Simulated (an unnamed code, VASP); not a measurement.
Ti3O4: VASP beside the unnamed code

INCAR

```
SYSTEM = Ti3O4
PREC     = Accurate       ! precision mode
ENCUT    = 520            ! plane-wave cutoff, eV
EDIFF    = 1E-6           ! SCF threshold, eV
ISMEAR   = 0              ! smearing method
SIGMA    = 0.15           ! smearing width, eV
LREAL    = .FALSE.        ! projectors in reciprocal space
LASPH    = .TRUE.         ! aspherical terms in the spheres
NELM     = 60             ! most SCF steps
ALGO     = Fast           ! electronic algorithm
ISIF     = 2              ! what is computed and relaxed
LWAVE    = .FALSE.        ! write WAVECAR
LCHARG   = .FALSE.        ! write CHGCAR
GGA      = PS             ! functional
NBANDS   = 39             ! bands
```

Contents of KPOINTS:

```
regular mesh
0
G
  8 8 14
  0 0 0
```

Contents of POSCAR:

```
Ti3O4
1.0
    2.9128162286     -4.0303540220      0.0000000000
    2.9128162286      4.0303540220      0.0000000000
    0.0000000000      0.0000000000      2.9690273773
Ti O
3 4
Direct
    0.0000000000      0.0000000000      0.5000000000
    0.5000000000      0.0000000000      0.0000000000
    0.0000000000      0.5000000000      0.0000000000
    0.7627833111      0.7627833111      0.0042101330
    0.2588765548      0.7411234452      0.5042101330
    0.2372166889      0.2372166889      0.0042101330
    0.7411234452      0.2588765548      0.5042101330
```

Input for the unnamed code:

```yaml
crystal:
  lattice:
    - [2.9128162286, -4.030354022, 0.0]
    - [2.9128162286, 4.030354022, 0.0]
    - [0.0, 0.0, 2.9690273773]
  atoms:
    - { symbol: Ti, position: [0.0, 0.0, 0.5] }
    - { symbol: Ti, position: [0.5, 0.0, 0.0] }
    - { symbol: Ti, position: [0.0, 0.5, 0.0] }
    - { symbol: O, position: [0.7627833111, 0.7627833111, 0.004210133] }
    - { symbol: O, position: [0.2588765548, 0.7411234452, 0.504210133] }
    - { symbol: O, position: [0.2372166889, 0.2372166889, 0.004210133] }
    - { symbol: O, position: [0.7411234452, 0.2588765548, 0.504210133] }
basis:
  ecutwfc: 420
kpoints:
  mp_grid: { grid: [8, 8, 14] }
hamiltonian:
  xc: pbesol
scf:
  occupations: { method: gaussian, width: 0.15 }
output:
  forces: true
  stress: true
  eigenvalues: true
```

Change from the starting cell: all O atoms moved +0.013 Å, as atom 4 along Cartesian [0 0 1].

Alike in both runs: task single point; functional PBEsol; k mesh 8 × 8 × 14; occupations gaussian, width 0.15 eV; no spin polarisation.

```csv
,VASP,unnamed code
version,VASP 6.6.1,unnamed code
potentials or method,"VASP PAW PBE potentials, release 64 (Ti_sv, O)","scalar-relativistic, plane waves, PAW"
plane-wave cutoff (eV),520,420
valence electrons in the cell,60,60
```

The unnamed code gave:

* gap on the k mesh at the Fermi level (eV): none
* pressure (GPa): 0.0
* traceless stress, the component that is largest in VASP (GPa): 0.40
* rms of the force components (eV/Å): 0.073

Question: Which values does VASP return?

Answer: gap on the k mesh at the Fermi level (eV): none; pressure (GPa): 0.8; traceless stress, the component that is largest in VASP (GPa): 0.43; rms of the force components (eV/Å): 0.074.

VASP's potentials were made for PBE, not for PBEsol. Atom by atom the forces differ by 0.012 eV/Å (rms over components). A gap of «none» marks a metal or a gap that the smearing closes.

Cost of the runs:

|  | VASP | unnamed code |
| --- | --- | --- |
| wall time | not given | 16 s |
| run on | 1 core | 2 threads |
| processor | virtual AMD Turin | Arm Neoverse V2 |
| launch command | `mpirun -np 1 vasp_std > vasp.out` | `dft run input.yaml --threads 2 --pin off --max-ram 5120MiB --backend cpu --events-out ev --progress --plain --runs-dir out` |

Each time is that of a single run on a shared host, so it is rough. A run may also have computed things that aren't shown. The unnamed code was a development build.
